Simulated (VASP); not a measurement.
# Ni (Fm-3m) in VASP: notebook

Ni is run at these levels: PBE; tasks: single point.

All numbers are computed with VASP 6.6.1; they aren't measurements. Logs are shortened: lines on timing, memory, paths and dates and some standing lists are left out, and cuts for length are marked.

## Step 1: The cell of the first run

Symmetry: Fm-3m, No. 225, cubic system. The conventional cell has a = 3.514 Å, b = 3.514 Å, c = 3.514 Å, α = 90.00°, β = 90.00°, γ = 90.00°. Ni (site symmetry m-3m) has 12 Ni at 2.49 Å within 3.3 Å.

## Step 2: Single point, PBE

Contents of INCAR:

```
SYSTEM = Ni
ALGO     = Normal         ! electronic algorithm
EDIFF    = 1E-6           ! SCF threshold, eV
ENCUT    = 600            ! plane-wave cutoff, eV
GGA      = PE             ! functional
GGA_COMPAT= .False.      
ISIF     = 2              ! what is computed and relaxed
ISMEAR   = -1             ! smearing method
LASPH    = .True.         ! aspherical terms in the spheres
LCHARG   = .False.        ! write CHGCAR
LREAL    = .False.        ! projectors in reciprocal space
LWAVE    = .False.        ! write WAVECAR
NBANDS   = 11             ! bands
NELM     = 120            ! most SCF steps
PREC     = Accurate       ! precision mode
SIGMA    = 0.1            ! smearing width, eV
```

Contents of KPOINTS:

```
k-points
0
Gamma
  12 12 12
  0 0 0
```

Contents of POSCAR:

```
Ni
1.0
    0.0000000000      1.7572466680      1.7572466680
    1.7572466680      0.0000000000      1.7572466680
    1.7572466680      1.7572466680      0.0000000000
Ni
1
Direct
    0.0000000000      0.0000000000      0.0000000000
```

Potentials or basis: VASP PAW PBE potentials, release 64 (Ni).

On the command line:

```sh
cat potpaw_PBE.64/Ni/POTCAR > POTCAR
mpirun -np 1 vasp_std > vasp.out
```

OUTCAR:

```text
SYSTEM = Ni
   EDIFF = 1E-6
   ENCUT = 600
   GGA = PE
   ISIF = 2
   ISMEAR = -1
   LASPH = .True.
   LREAL = .False.
   NELM = 120
   PREC = Accurate

 ion  position               nearest neighbor table
   1  0.000  0.000  0.000-

  LATTYP: Found a face centered cubic cell.
 ALAT       =     3.5144933360

  Lattice vectors:

 A1 = (   0.0000000000,   1.7572466680,   1.7572466680)
 A2 = (   1.7572466680,   0.0000000000,   1.7572466680)
 A3 = (   1.7572466680,   1.7572466680,   0.0000000000)

Analysis of symmetry for initial positions (statically):
=====================================================================
 Subroutine PRICEL returns:
 Original cell was already a primitive cell.

 Routine SETGRP: Setting up the symmetry group for a
 face centered cubic supercell.

 Subroutine GETGRP returns: Found 48 space group operations
 (whereof 48 operations were pure point group operations)
 out of a pool of 48 trial point group operations.

The static configuration has the point symmetry O_h .

Analysis of symmetry for dynamics (positions and initial velocities):
=====================================================================
 Subroutine PRICEL returns:
 Original cell was already a primitive cell.

 Routine SETGRP: Setting up the symmetry group for a
 face centered cubic supercell.

 Subroutine GETGRP returns: Found 48 space group operations
 (whereof 48 operations were pure point group operations)
 out of a pool of 48 trial point group operations.

The dynamic configuration has the point symmetry O_h .

 Subroutine INISYM returns: Found 48 space group operations
 (whereof 48 operations are pure point group operations),
 and found     1 'primitive' translations

----------------------------------------------------------------------------------------

                                     Primitive cell

  volume of cell :      10.8525

  direct lattice vectors                    reciprocal lattice vectors
     0.000000000  1.757246668  1.757246668    -0.284536035  0.284536035  0.284536035
     1.757246668  0.000000000  1.757246668     0.284536035 -0.284536035  0.284536035
     1.757246668  1.757246668  0.000000000     0.284536035  0.284536035 -0.284536035

  length of vectors
     2.485122070  2.485122070  2.485122070     0.492830870  0.492830870  0.492830870

  position of ions in fractional coordinates (direct lattice)
     0.000000000  0.000000000  0.000000000

  ion indices of the primitive-cell ions
   primitive index   ion index
                 1           1

----------------------------------------------------------------------------------------

 KPOINTS: k-points

Automatic generation of k-mesh.
 Grid dimensions read from file:
 generate k-points for:   12   12   12

 Generating k-lattice:

  Cartesian coordinates                     Fractional coordinates (reciprocal lattice)
    -0.023711336  0.023711336  0.023711336     0.083333333  0.000000000  0.000000000
     0.023711336 -0.023711336  0.023711336     0.000000000  0.083333333  0.000000000
     0.023711336  0.023711336 -0.023711336     0.000000000  0.000000000  0.083333333

  Length of vectors
     0.041069239  0.041069239  0.041069239

  Shift w.r.t. Gamma in fractional coordinates (k-lattice)
     0.000000000  0.000000000  0.000000000

 Subroutine IBZKPT returns following result:
 ===========================================

 Found     72 irreducible k-points:

 Following reciprocal coordinates:
            Coordinates               Weight
  0.000000  0.000000  0.000000      1.000000
  0.083333  0.000000  0.000000      8.000000
  0.166667  0.000000  0.000000      8.000000
  0.250000  0.000000  0.000000      8.000000
  0.333333  0.000000  0.000000      8.000000
  0.416667  0.000000  0.000000      8.000000
[... 16 lines left out ...]
  0.500000  0.166667  0.000000     24.000000
 -0.416667  0.166667  0.000000     24.000000
 [... further k-points ...]
   k-points           NKPTS =     72   k-points in BZ     NKDIM =     72   number of bands    NBANDS=     11
   number of dos      NEDOS =    301   number of ions     NIONS =      1
   total plane-waves  NPLWV =   8000
   dimension x,y,z NGX =    20 NGY =   20 NGZ =   20
   dimension x,y,z NGXF=    40 NGYF=   40 NGZF=   40
   ions per type =               1
   NGX,Y,Z   is equivalent  to a cutoff of  13.38, 13.38, 13.38 a.u.
   NGXF,Y,Z  is equivalent  to a cutoff of  26.76, 26.76, 26.76 a.u.
 SYSTEM =  Ni
   PREC   = accura    normal or accurate (medium, high low for compatibility)
   ISTART =      0    job   : 0-new  1-cont  2-samecut
   ICHARG =      2    charge: 1-file 2-atom 10-const
   ISPIN  =      1    spin polarized calculation?
   LNONCOLLINEAR =      F non collinear calculations
   LSORBIT =      F    spin-orbit coupling
   LASPH  =      T    aspherical Exc in radial PAW
   ENCUT  =  600.0 eV  44.10 Ry    6.64 a.u.   4.96  4.96  4.96*2*pi/ulx,y,z
   NELM   =    120;   NELMIN=  2; NELMDL= -5     # of ELM steps
   EDIFF  = 0.1E-05   stopping-criterion for ELM
   LREAL  =      F    real-space projection
   EDIFFG = 0.1E-04   stopping-criterion for IOM
   NSW    =      0    number of steps for IOM
   IBRION =     -1    ionic relax: 0-MD 1-quasi-New 2-CG
   NFREE  =      0    steps in history (QN), initial steepest desc. (CG)
   ISIF   =      2    stress and relaxation
   ISYM   =      2    0-nonsym 1-usesym 2-fastsym
   POTIM  = 0.5000    time-step for ionic-motion
   TEBEG  =    0.0;   TEEND  =   0.0 temperature during run
   PSTRESS=    0.0 pullay stress
   NELECT =      10.0000    total number of electrons
   NUPDOWN=      -1.0000    fix difference up-down
   EMIN   =  10.00;   EMAX   =-10.00  energy-range for DOS
   EFERMI =   0.00;   METHOD = LEGACY
   ISMEAR =    -1;   SIGMA  =   0.10  broadening in eV -4-tet -1-fermi 0-gaus
   EFERMI_NEDOS =   21; number of points for ismear=-14 and -15
   IALGO  =     38    algorithm
   IMIX   =      4    mixing-type and parameters
     AMIX     =   0.40;   BMIX     =  1.00
     AMIX_MAG =   1.60;   BMIX_MAG =  1.00
  volume/ion in A,a.u.               =      10.85        73.24
  Fermi-wavevector in a.u.,A,eV,Ry     =   1.593060  3.010447 34.529407  2.537840
  Thomas-Fermi vector in A             =   2.691349
   LORBIT       =      0    0 simple, 1 ext, 2 COOP (PROOUT), +10 PAW based schemes
   GGA     = PE    functional components
   LHFCALC =     F    Hartree Fock is set to
   AEXX    =    0.0000 exact exchange contribution
   IVDW    =     0    specifies the selected vdW correction
   LEPSILON=     F    determine dielectric tensor
   LRPA    =     F    only Hartree local field effects (RPA)
 non-spin polarized calculation
  energy-cutoff  :      600.00
  volume of cell :       10.85
 maximum number of plane-waves:       380
   NGX =  9   NGY =  9   NGZ =  9

 number of electron      10.0000009 magnetization

 Free energy of the ion-electron system (eV)
  ---------------------------------------------------
  ext. energy  EPLUGINS =         0.00000000
  ---------------------------------------------------
  free energy    TOTEN  =        -5.46836073 eV

  energy without entropy =       -5.38431237  energy(sigma->0) =       -5.42633655

 E-fermi :   9.2497     XC(G=0): -13.2688

 val. band max:        9.2358942911   @ k =   0.5000   0.1667   0.0000
 cond. band min:       9.2635524025   @ k =   0.5000   0.2500   0.0000
 fundamental gap:      0.0276581114
 Fermi energy:         9.2496934932

 k-point     1 :       0.0000    0.0000    0.0000
  band No.  band energies     occupation
      1       0.3667      2.00000
      2       7.3704      2.00000
      3       7.3704      2.00000
      4       7.3704      2.00000
      5       8.4690      1.99919
      6       8.4690      1.99919
      7      33.0762      0.00000
      8      37.0279      0.00000
      9      37.0279      0.00000
     10      37.0279      0.00000
     11      40.0403      0.00000

 k-point     2 :       0.0833    0.0000    0.0000
  band No.  band energies     occupation
      1       0.6382      2.00000
      2       7.2972      2.00000
      3       7.4304      2.00000
      4       7.4304      2.00000
      5       8.4444      1.99936
      6       8.4444      1.99936
      7      32.0341      0.00000
      8      34.6804      0.00000
      9      36.4726      0.00000
     10      36.4726      0.00000
     11      40.8838      0.00000

 k-point     3 :       0.1667    0.0000    0.0000
  band No.  band energies     occupation
      1       1.4255      2.00000
      2       7.1236      2.00000
      3       7.5503      2.00000
      4       7.5503      2.00000
      5       8.4283      1.99946
      6       8.4283      1.99946
      7      28.1628      0.00000
      8      33.8491      0.00000
      9      35.6097      0.00000
     10      35.6097      0.00000
     11      41.0961      0.00000

 k-point     4 :       0.2500    0.0000    0.0000
  band No.  band energies     occupation
      1       2.6181      2.00000
      2       6.9943      2.00000
      3       7.5729      2.00000
      4       7.5729      2.00000
      5       8.5663      1.99785
      6       8.5663      1.99785
      7      23.9354      0.00000
      8      33.1886      0.00000
      9      34.9260      0.00000
     10      34.9260      0.00000
     11      40.4968      0.00000

 k-point     5 :       0.3333    0.0000    0.0000
  band No.  band energies     occupation
      1       3.8881      2.00000
      2       7.2282      2.00000
      3       7.4726      2.00000
      4       7.4726      2.00000
      5       8.8504      1.96377
      6       8.8504      1.96377
      7      20.0437      0.00000
      8      32.3998      0.00000
      9      34.4782      0.00000
     10      34.4782      0.00000
     11      38.7078      0.00000
[... 211 lines left out ...]
 k-point    21 :       0.3333    0.1667    0.0000
  band No.  band energies     occupation
      1       3.8096      2.00000
      2       6.5292      2.00000
      3       7.4212      2.00000
      4       7.9402      2.00000
      5       8.8356      1.96868
      6       8.9769      1.87727
      7      23.2475      0.00000
      8      29.5827      0.00000
      9      30.0235      0.00000
     10      32.7065      0.00000
     11      39.2921      0.00000

 k-point    22 :       0.4167    0.1667    0.0000
  band No.  band energies     occupation
      1       4.8451      2.00000
      2       6.6142      2.00000
      3       7.2429      2.00000
      4       7.8454      2.00000
      5       9.1839      1.31778
      6       9.8239      0.00640
      7      19.4684      0.00000
      8      28.5460      0.00000
      9      29.4113      0.00000
     10      32.1094      0.00000
     11      42.3587      0.00000

 k-point    23 :       0.5000    0.1667    0.0000
  band No.  band energies     occupation
      1       5.2980      2.00000
      2       6.7654      2.00000
      3       7.3885      2.00000
      4       7.7447      2.00000
      5       9.2359      1.06889
      6      11.2657      0.00000
      7      16.4092      0.00000
      8      27.1984      0.00000
      9      29.8814      0.00000
     10      31.9129      0.00000
     11      42.2914      0.00000

 k-point    24 :      -0.4167    0.1667    0.0000
  band No.  band energies     occupation
      1       5.3665      2.00000
      2       6.8427      2.00000
      3       7.4630      2.00000
      4       7.6984      2.00000
      5       9.0779      1.69585
      6      11.7609      0.00000
      7      15.7696      0.00000
      8      26.2198      0.00000
      9      31.0064      0.00000
     10      32.1773      0.00000
     11      41.3851      0.00000

 [... further k-points ...]
[... 5 lines left out ...]
  --------------------------------------------------------------------------------------
  -------------------------------------------------------------------------------------
  Total       -0.0107564     -0.0107564     -0.0107564     -0.0000000     -0.0000000     -0.0000000
  in kB       -1.5879900     -1.5879900     -1.5879900     -0.0000000     -0.0000000     -0.0000000
  external PRESSURE =      -1.5879900 kB  Pullay stress =       0.0000000 kB

 VOLUME and BASIS-vectors are now :
 -----------------------------------------------------------------------------
  energy-cutoff  :      600.00
  volume of cell :       10.85
      direct lattice vectors                 reciprocal lattice vectors
     0.000000000  1.757246668  1.757246668    -0.284536035  0.284536035  0.284536035
     1.757246668  0.000000000  1.757246668     0.284536035 -0.284536035  0.284536035
     1.757246668  1.757246668  0.000000000     0.284536035  0.284536035 -0.284536035

 POSITION                                       TOTAL-FORCE (eV/Angst)
 -----------------------------------------------------------------------------------
      0.00000      0.00000      0.00000        -0.000000      0.000000      0.000000
 -----------------------------------------------------------------------------------
    total drift:                                0.000000      0.000000      0.000000

  FREE ENERGIE OF THE ION-ELECTRON SYSTEM (eV)
  ---------------------------------------------------
  free  energy   TOTEN  =        -5.4683607310 eV

  energy  without entropy=       -5.3843123688  energy(sigma->0) =       -5.42633655
```

Run time: 12 s. Hardware: 1 thread of Intel Xeon Platinum 8259CL at 2.50GHz (Skylake/Cascade Lake), shared host; peak memory 0.13 GiB.

Results:

* Free energy: -5.4684 eV
* Pressure: -0.2 GPa
* Band gap on the k mesh: zero (band 5 reaches 9.40 eV, above the bottom of band 6 at 8.43 eV)

Caveat: the run has no spin polarisation. Spin polarisation is off, so any magnetic state and its effect on volume and gap are missing.

## Step 3: Single point, PBE

Contents of INCAR:

```
SYSTEM = Ni
ALGO = Normal
EDIFF = 1E-6
ENCUT = 600
GGA = PE
GGA_COMPAT = .FALSE.
ISIF = 2
ISMEAR = -1
LASPH = .TRUE.
LCHARG = .TRUE.
LELF = .TRUE.
LREAL = .FALSE.
LVHAR = .TRUE.
LWAVE = .FALSE.
NBANDS = 11
NELM = 120
PREC = Accurate
SIGMA = 0.1
```

Contents of KPOINTS:

```
k-points
0
G
  16 16 16
  0 0 0
```

POSCAR is that of step 2.

Potentials or basis: VASP PAW PBE potentials, release 64 (Ni).

On the command line:

```sh
cat potpaw_PBE.64/Ni/POTCAR > POTCAR
mpirun -np 1 vasp_std > vasp.out
```

Wall time 19 s (1 thread of Intel Xeon Platinum 8259CL at 2.50GHz (Skylake/Cascade Lake), shared host); peak memory 0.14 GiB.

Results (log left out):

| Item | Value |
| --- | --- |
| Free energy | -5.4640 eV |
| Pressure | 0.1 GPa |
| Band gap on the k mesh | zero (band 5 reaches 9.39 eV, above the bottom of band 6 at 8.42 eV) |

Levels at points of the mesh, in eV from the Fermi level:
```
           k point  band 2  band 3  band 4  band 5  band 6  band 7  band 8  band 9
(0.00, 0.00, 0.00)   -1.88   -1.88   -1.88   -0.78   -0.78   23.83   27.78   27.78
(0.50, 0.00, 0.00)   -1.93   -1.93   -0.16   -0.04   -0.04    6.07   22.32   24.93
(0.50, 0.50, 0.00)   -3.72   -0.05    0.15    0.15    2.60    9.54   15.02   15.02
```

Caveat: the run has no spin polarisation.

## Step 4: Single point, PBE

Contents of INCAR:

```
ALGO = Normal ; EDIFF = 1E-6
ENCUT = 600 ; GGA = PE
GGA_COMPAT = False ; ISIF = 2
ISMEAR = -1 ; LASPH = True
LCHARG = False ; LREAL = False
LWAVE = False ; NBANDS = 11
NELM = 120 ; PREC = Accurate
SIGMA = 0.1
```

Contents of KPOINTS:

```
k-points
0
Gamma
  22 22 22
```

POSCAR is that of step 3.

On the command line:

```sh
cat potpaw_PBE.64/Ni/POTCAR > POTCAR
mpirun -np 1 vasp_std > vasp.out
```

It took 45 s on 1 thread of Intel Xeon Platinum 8259CL at 2.50GHz (Skylake/Cascade Lake), shared host; peak memory 0.16 GiB.

Results (log left out):

| Item | Value |
| --- | --- |
| Free energy | -5.4652 eV |
| Pressure | 0.0 GPa |
| Band gap on the k mesh | zero (band 5 reaches 9.39 eV, above the bottom of band 6 at 8.42 eV) |

Levels at points of the mesh, in eV from the Fermi level:
```
           k point  band 1  band 2  band 3  band 4  band 5  band 6  band 7  band 8  band 9  band 10
(0.00, 0.00, 0.00)   -8.88   -1.88   -1.88   -1.88   -0.78   -0.78   23.83   27.78   27.78    27.78
(0.50, 0.00, 0.00)   -4.45   -1.93   -1.93   -0.16   -0.04   -0.04    6.07   22.32   24.93    24.93
(0.50, 0.50, 0.00)   -4.31   -3.72   -0.05    0.15    0.15    2.60    9.54   15.02   15.02    20.01
```

Caveat: the run has no spin polarisation. Spin polarisation is off, so any magnetic state and its effect on volume and gap are missing.

## Step 5: The runs side by side

```tsv
k mesh	gap on the mesh (eV)	pressure (GPa)
12 × 12 × 12	none	-0.2
16 × 16 × 16	none	0.1
22 × 22 × 22	none	0.0
```

Alike in all rows: task single point; level PBE; potentials or basis VASP PAW PBE potentials, release 64 (Ni); no spin polarisation; cell as given; cutoff (eV) 600; smearing fermi-dirac 0.1 eV.

Every run on the cell as given and a fine mesh finds a metal.

Caveats: the run has no spin polarisation.

Absolute energies hang on the potentials; compare differences alone.
